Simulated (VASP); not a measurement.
# Hf3C2 in VASP: a series of runs

Runs on Hf3C2. Level: PBE. Tasks: single point.

Program: VASP 6.6.1. These are calculated values, not measurements. Logs are shortened: lines on timing, memory, paths and dates and some standing lists are left out, and cuts for length are marked.

## 1. The cell of the first run

The typed cell holds 5 atoms: a = 3.305 Å, b = 3.305 Å, c = 7.938 Å, α = 90.01°, β = 90.01°, γ = 60.00°.

The cell was generated, and may not be a known phase.

## 2. Single point, PBE

INCAR

```
SYSTEM = Hf3C2
ALGO = Normal
EDIFF = 1E-6
ENCUT = 600
GGA = PE
GGA_COMPAT = .FALSE.
ISIF = 2
ISMEAR = 0
LASPH = .TRUE.
LCHARG = .FALSE.
LREAL = .FALSE.
LWAVE = .FALSE.
NBANDS = 27
NELM = 120
PREC = Accurate
SIGMA = 0.2
```

KPOINTS

```
k-points
0
G
  5 5 2
  0 0 0
```

POSCAR

```
Hf3C2
1.0
    2.8618598357     -1.6524520582      0.0038626040
    2.8618598357      1.6524520582      0.0038626040
   -0.0125495898      0.0000000000      7.9380780194
Hf C
3 2
Direct
    0.0000000000      0.0000000000      0.5000000000
    0.6668218093      0.6668218093      0.8214594652
    0.3331781907      0.3331781907      0.1785405348
    0.6666100886      0.6666100886      0.3261344352
    0.3333899114      0.3333899114      0.6738655648
```

Potentials or basis: VASP PAW PBE potentials, release 64 (Hf_pv, C).

Started as:

```
cat potpaw_PBE.64/Hf_pv/POTCAR potpaw_PBE.64/C/POTCAR > POTCAR
mpirun -np 1 vasp_std > vasp.out
```

OUTCAR:

```text
SYSTEM = Hf3C2
   EDIFF = 1E-6
   ENCUT = 600
   GGA = PE
   ISIF = 2
   ISMEAR = 0
   LASPH = .TRUE.
   LREAL = .FALSE.
   NELM = 120
   PREC = Accurate

 ion  position               nearest neighbor table
   1  0.000  0.000  0.500-   4 2.35   5 2.35   4 2.35   4 2.35   5 2.35   5 2.35   2 3.19   3 3.19
                             3 3.19   2 3.19   3 3.19   2 3.19
   2  0.667  0.667  0.821-   5 2.24   5 2.24   5 2.24   1 3.19   1 3.19   1 3.19   3 3.42   3 3.42
                             3 3.42
   3  0.333  0.333  0.179-   4 2.24   4 2.24   4 2.24   1 3.19   1 3.19   1 3.19   2 3.42   2 3.42
                             2 3.42
   4  0.667  0.667  0.326-   3 2.24   3 2.24   3 2.24   1 2.35   1 2.35   1 2.35
   5  0.333  0.333  0.674-   2 2.24   2 2.24   2 2.24   1 2.35   1 2.35   1 2.35

  LATTYP: Found a base centered monoclinic cell.
 ALAT       =     5.7237248847
 B/A-ratio  =     0.5774044321
 C/A-ratio  =     1.3868744741
 COS(beta)  =    -0.0002312519

  Lattice vectors:

 A1 = (   2.8618598357,  -1.6524520582,   0.0038626040)
 A2 = (   2.8618598357,   1.6524520582,   0.0038626040)
 A3 = (  -0.0125495898,   0.0000000000,   7.9380780194)

Analysis of symmetry for initial positions (statically):
=====================================================================
 Subroutine PRICEL returns:
 Original cell was already a primitive cell.

 Routine SETGRP: Setting up the symmetry group for a
 base centered monoclinic supercell.

 Subroutine GETGRP returns: Found  4 space group operations
 (whereof  4 operations were pure point group operations)
 out of a pool of  4 trial point group operations.

The static configuration has the point symmetry C_2h.

Analysis of symmetry for dynamics (positions and initial velocities):
=====================================================================
 Subroutine PRICEL returns:
 Original cell was already a primitive cell.

 Routine SETGRP: Setting up the symmetry group for a
 base centered monoclinic supercell.

 Subroutine GETGRP returns: Found  4 space group operations
 (whereof  4 operations were pure point group operations)
 out of a pool of  4 trial point group operations.

The dynamic configuration has the point symmetry C_2h.

 Subroutine INISYM returns: Found  4 space group operations
 (whereof  4 operations are pure point group operations),
 and found     1 'primitive' translations

----------------------------------------------------------------------------------------

                                     Primitive cell

  volume of cell :      75.0799

  direct lattice vectors                    reciprocal lattice vectors
     2.861859836 -1.652452058  0.003862604     0.174711188 -0.302580639  0.000276207
     2.861859836  1.652452058  0.003862604     0.174711188  0.302580639  0.000276207
    -0.012549590  0.000000000  7.938078019    -0.000170026  0.000000000  0.125974809

  length of vectors
     3.304671609  3.304671609  7.938087939     0.349398224  0.349398224  0.125974924

  position of ions in fractional coordinates (direct lattice)
     1.000000000  1.000000000  0.500000000
     0.666821809  0.666821809  0.821459465
     0.333178191  0.333178191  0.178540535
     0.666610089  0.666610089  0.326134435
     0.333389911  0.333389911  0.673865565

  ion indices of the primitive-cell ions
   primitive index   ion index
                 1           1
                 2           2
                 3           3
                 4           4
                 5           5

----------------------------------------------------------------------------------------

 KPOINTS: k-points

Automatic generation of k-mesh.
 Grid dimensions read from file:
 generate k-points for:    5    5    2

 Generating k-lattice:

  Cartesian coordinates                     Fractional coordinates (reciprocal lattice)
     0.034942238 -0.060516128  0.000055241     0.200000000  0.000000000 -0.000000000
     0.034942238  0.060516128  0.000055241     0.000000000  0.200000000 -0.000000000
    -0.000085013  0.000000000  0.062987405     0.000000000  0.000000000  0.500000000

  Length of vectors
     0.069879645  0.069879645  0.062987462

  Shift w.r.t. Gamma in fractional coordinates (k-lattice)
     0.000000000  0.000000000  0.000000000

 Subroutine IBZKPT returns following result:
 ===========================================

 Found     18 irreducible k-points:

 Following reciprocal coordinates:
            Coordinates               Weight
  0.000000  0.000000  0.000000      1.000000
  0.200000  0.000000 -0.000000      4.000000
  0.400000  0.000000  0.000000      4.000000
  0.200000  0.200000  0.000000      2.000000
  0.400000  0.200000  0.000000      4.000000
 -0.400000  0.200000  0.000000      4.000000
[... 10 lines left out ...]
  0.400000  0.400000  0.500000      2.000000
 -0.400000  0.400000  0.500000      2.000000
   k-points           NKPTS =     18   k-points in BZ     NKDIM =     18   number of bands    NBANDS=     27
   number of dos      NEDOS =    301   number of ions     NIONS =      5
   total plane-waves  NPLWV =  50176
   dimension x,y,z NGX =    28 NGY =   28 NGZ =   64
   dimension x,y,z NGXF=    56 NGYF=   56 NGZF=  128
   ions per type =               3   2
   NGX,Y,Z   is equivalent  to a cutoff of  14.09, 14.09, 13.40 a.u.
   NGXF,Y,Z  is equivalent  to a cutoff of  28.17, 28.17, 26.81 a.u.
 SYSTEM =  Hf3C2
   PREC   = accura    normal or accurate (medium, high low for compatibility)
   ISTART =      0    job   : 0-new  1-cont  2-samecut
   ICHARG =      2    charge: 1-file 2-atom 10-const
   ISPIN  =      1    spin polarized calculation?
   LNONCOLLINEAR =      F non collinear calculations
   LSORBIT =      F    spin-orbit coupling
   LASPH  =      T    aspherical Exc in radial PAW
   ENCUT  =  600.0 eV  44.10 Ry    6.64 a.u.   6.60  6.60 15.85*2*pi/ulx,y,z
   NELM   =    120;   NELMIN=  2; NELMDL= -5     # of ELM steps
   EDIFF  = 0.1E-05   stopping-criterion for ELM
   LREAL  =      F    real-space projection
   EDIFFG = 0.1E-04   stopping-criterion for IOM
   NSW    =      0    number of steps for IOM
   IBRION =     -1    ionic relax: 0-MD 1-quasi-New 2-CG
   NFREE  =      0    steps in history (QN), initial steepest desc. (CG)
   ISIF   =      2    stress and relaxation
   ISYM   =      2    0-nonsym 1-usesym 2-fastsym
   POTIM  = 0.5000    time-step for ionic-motion
   TEBEG  =    0.0;   TEEND  =   0.0 temperature during run
   PSTRESS=    0.0 pullay stress
   NELECT =      38.0000    total number of electrons
   NUPDOWN=      -1.0000    fix difference up-down
   EMIN   =  10.00;   EMAX   =-10.00  energy-range for DOS
   EFERMI =   0.00;   METHOD = LEGACY
   ISMEAR =     0;   SIGMA  =   0.20  broadening in eV -4-tet -1-fermi 0-gaus
   EFERMI_NEDOS =   21; number of points for ismear=-14 and -15
   IALGO  =     38    algorithm
   IMIX   =      4    mixing-type and parameters
     AMIX     =   0.40;   BMIX     =  1.00
     AMIX_MAG =   1.60;   BMIX_MAG =  1.00
  volume/ion in A,a.u.               =      15.02       101.33
  Fermi-wavevector in a.u.,A,eV,Ry     =   1.304653  2.465436 23.158724  1.702118
  Thomas-Fermi vector in A             =   2.435574
   LORBIT       =      0    0 simple, 1 ext, 2 COOP (PROOUT), +10 PAW based schemes
   GGA     = PE    functional components
   LHFCALC =     F    Hartree Fock is set to
   AEXX    =    0.0000 exact exchange contribution
   IVDW    =     0    specifies the selected vdW correction
   LEPSILON=     F    determine dielectric tensor
   LRPA    =     F    only Hartree local field effects (RPA)
 non-spin polarized calculation
 Gauss-broadening in eV      SIGMA  =   0.20
  energy-cutoff  :      600.00
  volume of cell :       75.08
 maximum number of plane-waves:      2539
 NGX is ok and might be reduce to    28
   NGX = 13   NGY = 13   NGZ = 31

 number of electron      37.9999999 magnetization

 Free energy of the ion-electron system (eV)
  ---------------------------------------------------
  ext. energy  EPLUGINS =         0.00000000
  ---------------------------------------------------
  free energy    TOTEN  =       -52.15882005 eV

  energy without entropy =      -52.10966156  energy(sigma->0) =      -52.13424080

 E-fermi :   5.4959     XC(G=0): -11.7626

 val. band max:        5.4722570734   @ k =  -0.2000   0.2000   0.5000
 cond. band min:       5.6099098915   @ k =  -0.2000   0.2000   0.5000
 fundamental gap:      0.1376528181
 Fermi energy:         5.4958566379

 k-point     1 :       0.0000    0.0000    0.0000
  band No.  band energies     occupation
      1     -25.0249      2.00000
      2     -25.0124      2.00000
      3     -24.6231      2.00000
      4     -24.6230      2.00000
      5     -24.6027      2.00000
      6     -24.6026      2.00000
[... 19 lines left out ...]
     26       8.8705      0.00000
     27       9.5477      0.00000

 k-point     2 :       0.2000    0.0000   -0.0000
  band No.  band energies     occupation
      1     -25.0019      2.00000
      2     -24.9903      2.00000
      3     -24.7734      2.00000
      4     -24.7533      2.00000
      5     -24.6700      2.00000
      6     -24.6348      2.00000
[... 19 lines left out ...]
     26       9.9360      0.00000
     27      10.8790      0.00000

 k-point     3 :       0.4000    0.0000    0.0000
  band No.  band energies     occupation
      1     -25.0965      2.00000
      2     -25.0522      2.00000
      3     -24.9682      2.00000
      4     -24.8140      2.00000
      5     -24.7414      2.00000
      6     -24.6898      2.00000
[... 414 lines left out ...]
      1     -25.1058      2.00000
      2     -25.0328      2.00000
      3     -24.9418      2.00000
      4     -24.8627      2.00000
      5     -24.7286      2.00000
      6     -24.7041      2.00000
[... 19 lines left out ...]
     26      10.7523      0.00000
     27      11.0890      0.00000

 k-point    18 :      -0.4000    0.4000    0.5000
  band No.  band energies     occupation
      1     -25.0905      2.00000
      2     -25.0308      2.00000
      3     -24.9294      2.00000
      4     -24.8680      2.00000
      5     -24.8142      2.00000
      6     -24.8004      2.00000
[... 19 lines left out ...]
     26      11.1412      0.00000
     27      11.5588      0.00000

------------------------ aborting loop because EDIFF is reached ----------------------------------------

  FORCE on cell =-STRESS in cart. coord.  units (eV):
  Direction    XX          YY          ZZ          XY          YZ          ZX
  --------------------------------------------------------------------------------------
  -------------------------------------------------------------------------------------
  Total       -0.3824793     -0.3844086     -0.4975072      0.0000000      0.0000000     -0.0035357
  in kB       -8.1619694     -8.2031407    -10.6166246      0.0000000      0.0000000     -0.0754507
  external PRESSURE =      -8.9939116 kB  Pullay stress =       0.0000000 kB

 VOLUME and BASIS-vectors are now :
 -----------------------------------------------------------------------------
  energy-cutoff  :      600.00
  volume of cell :       75.08
      direct lattice vectors                 reciprocal lattice vectors
     2.861859836 -1.652452058  0.003862604     0.174711188 -0.302580639  0.000276207
     2.861859836  1.652452058  0.003862604     0.174711188  0.302580639  0.000276207
    -0.012549590  0.000000000  7.938078019    -0.000170026  0.000000000  0.125974809

 POSITION                                       TOTAL-FORCE (eV/Angst)
 -----------------------------------------------------------------------------------
     -0.00627      0.00000      3.96904         0.000000      0.000000      0.000000
      3.80639      0.00000      6.52596        -0.003391      0.000000     -0.087222
      1.90478      0.00000      1.41984         0.003391      0.000000      0.087222
      3.81140      0.00000      2.59403        -0.001927      0.000000     -0.003455
      1.89977      0.00000      5.35177         0.001927      0.000000      0.003455
 -----------------------------------------------------------------------------------
    total drift:                               -0.000000     -0.000000      0.000000

  FREE ENERGIE OF THE ION-ELECTRON SYSTEM (eV)
  ---------------------------------------------------
  free  energy   TOTEN  =       -52.1588200451 eV

  energy  without entropy=      -52.1096615610  energy(sigma->0) =      -52.13424080
```

It took 1.9 min on 1 thread of Intel Xeon 8481C, shared host; peak memory 0.23 GiB.

Results:

```
Free energy            : -52.1588 eV
Pressure               : -0.9 GPa
Largest force          : 0.087 eV/Å
Band gap on the k mesh : zero (bands 19 and 20 overlap by 1.19 eV)
```

Forces in eV/Å, atoms in the order of the input:
```
Hf   0.000  0.000  0.000
Hf  -0.003  0.000 -0.087
Hf   0.003  0.000  0.087
C   -0.002  0.000 -0.003
C    0.002  0.000  0.003
```

Caveat: the k points lie up to 0.44 Å⁻¹ apart, too coarse for converged energies and pressures of a metal; spin-orbit coupling is left out, which moves the levels of the heavy elements.

## 3. Single point, PBE

INCAR

```
ALGO = Normal ; EDIFF = 1E-6
ENCUT = 600 ; GGA = PE
GGA_COMPAT = False ; ISIF = 2
ISMEAR = 0 ; LASPH = True
LCHARG = False ; LREAL = False
LWAVE = False ; NBANDS = 27
NELM = 120 ; PREC = Accurate
SIGMA = 0.1
```

KPOINTS

```
k-points
0
Gamma
  6 6 2
```

POSCAR

```
Hf3C2
1.0
    3.3094635656      0.0000000000      0.0000000000
   -1.6547317828      2.8660795207      0.0000000000
    0.0000000000      0.0000000000      7.9056700591
Hf C
3 2
Direct
    0.6666666667      0.3333333333      0.3214731617
    0.3333333333      0.6666666667      0.6785268383
    0.0000000000      0.0000000000      0.0000000000
    0.6666666667      0.3333333333      0.8259912979
    0.3333333333      0.6666666667      0.1740087021
```

Potentials or basis: VASP PAW PBE potentials, release 64 (Hf_pv, C).

Started as:

```
cat potpaw_PBE.64/Hf_pv/POTCAR potpaw_PBE.64/C/POTCAR > POTCAR
mpirun -np 1 vasp_std > vasp.out
```

OUTCAR:

```text
EDIFF = 1E-6
   ENCUT = 600
   GGA = PE
   ISIF = 2
   ISMEAR = 0
   LASPH = True
   LREAL = False
   NELM = 120
   PREC = Accurate

 ion  position               nearest neighbor table
   1  0.667  0.333  0.321-   5 2.24   5 2.24   5 2.24   3 3.18   3 3.18   3 3.18   2 3.41   2 3.41
                             2 3.41
   2  0.333  0.667  0.679-   4 2.24   4 2.24   4 2.24   3 3.18   3 3.18   3 3.18   1 3.41   1 3.41
                             1 3.41
   3  0.000  0.000  0.000-   4 2.35   5 2.35   5 2.35   4 2.35   4 2.35   5 2.35   1 3.18   2 3.18
                             2 3.18   1 3.18   2 3.18   1 3.18
[... 615 lines left out ...]
  -------------------------------------------------------------------------------------
  Total       -0.5434508     -0.5434508      0.2750071      0.0000000      0.0000000      0.0000000
  in kB      -11.6114461    -11.6114461      5.8758392      0.0000000      0.0000000      0.0000000
  external PRESSURE =      -5.7823510 kB  Pullay stress =       0.0000000 kB

 VOLUME and BASIS-vectors are now :
 -----------------------------------------------------------------------------
  energy-cutoff  :      600.00
  volume of cell :       74.99
      direct lattice vectors                 reciprocal lattice vectors
     3.309463566  0.000000000  0.000000000     0.302163774  0.174454336  0.000000000
    -1.654731783  2.866079521  0.000000000     0.000000000  0.348908672  0.000000000
     0.000000000  0.000000000  7.905670059     0.000000000  0.000000000  0.126491492

 POSITION                                       TOTAL-FORCE (eV/Angst)
 -----------------------------------------------------------------------------------
      1.65473      0.95536      2.54146         0.000000      0.000000      0.050468
     -0.00000      1.91072      5.36421        -0.000000     -0.000000     -0.050468
      0.00000      0.00000      0.00000        -0.000000      0.000000      0.000000
      1.65473      0.95536      6.53001         0.000000     -0.000000     -0.002188
     -0.00000      1.91072      1.37566        -0.000000      0.000000      0.002188
 -----------------------------------------------------------------------------------
    total drift:                                0.000000      0.000000     -0.000000

  FREE ENERGIE OF THE ION-ELECTRON SYSTEM (eV)
  ---------------------------------------------------
  free  energy   TOTEN  =       -52.0940222171 eV

  energy  without entropy=      -52.0743836595  energy(sigma->0) =      -52.08420294
```

OSZICAR:

```text
N       E                     dE             d eps       ncg     rms          rms(c)
DAV:   1     0.157909254063E+03    0.15791E+03   -0.22217E+04   756   0.151E+03
DAV:   2    -0.494776999163E+02   -0.20739E+03   -0.20059E+03   910   0.343E+02
DAV:   3    -0.603327685716E+02   -0.10855E+02   -0.10765E+02   992   0.560E+01
DAV:   4    -0.604963830993E+02   -0.16361E+00   -0.16286E+00   968   0.728E+00
DAV:   5    -0.604986978337E+02   -0.23147E-02   -0.23139E-02   981   0.833E-01    0.900E+01
DAV:   6    -0.523910489125E+02    0.81076E+01   -0.49642E+01   873   0.275E+01    0.607E+01
DAV:   7    -0.529047434131E+02   -0.51369E+00   -0.11828E+01   925   0.153E+01    0.245E+01
DAV:   8    -0.521203350140E+02    0.78441E+00   -0.54929E+00   956   0.937E+00    0.292E+00
DAV:   9    -0.520990687030E+02    0.21266E-01   -0.31014E-01   943   0.292E+00    0.300E+00
DAV:  10    -0.520956150497E+02    0.34537E-02   -0.26156E-02   895   0.834E-01    0.121E+00
DAV:  11    -0.520942483964E+02    0.13667E-02   -0.96367E-03   889   0.566E-01    0.599E-01
DAV:  12    -0.520940171003E+02    0.23130E-03   -0.13072E-03   876   0.196E-01    0.196E-01
DAV:  13    -0.520940240111E+02   -0.69108E-05   -0.65527E-05  1010   0.460E-02    0.132E-01
DAV:  14    -0.520940229541E+02    0.10570E-05   -0.18401E-05   932   0.185E-02    0.609E-02
DAV:  15    -0.520940222171E+02    0.73706E-06   -0.14883E-06   553   0.601E-03
   1 F= -.52094022E+02 E0= -.52084203E+02  d E =-.196386E-01
```

Run time: 57 s. Hardware: 1 thread of Intel Xeon 8481C, shared host; peak memory 0.21 GiB.

Results:

- Free energy: -52.0940 eV
- Pressure: -0.6 GPa
- Largest force: 0.050 eV/Å
- Band gap on the k mesh: zero (bands 19 and 20 overlap by 1.09 eV)

Forces on the atoms (eV/Å):
```
Hf   0.000  0.000  0.050
Hf   0.000  0.000 -0.050
Hf   0.000  0.000  0.000
C    0.000  0.000 -0.002
C    0.000  0.000  0.002
```

Caveat: the k points lie up to 0.40 Å⁻¹ apart, too coarse for converged energies and pressures of a metal; spin-orbit coupling is left out, which moves the levels of the heavy elements.

The gap in the log of VASP goes by the Fermi energy; the results here count the filled bands.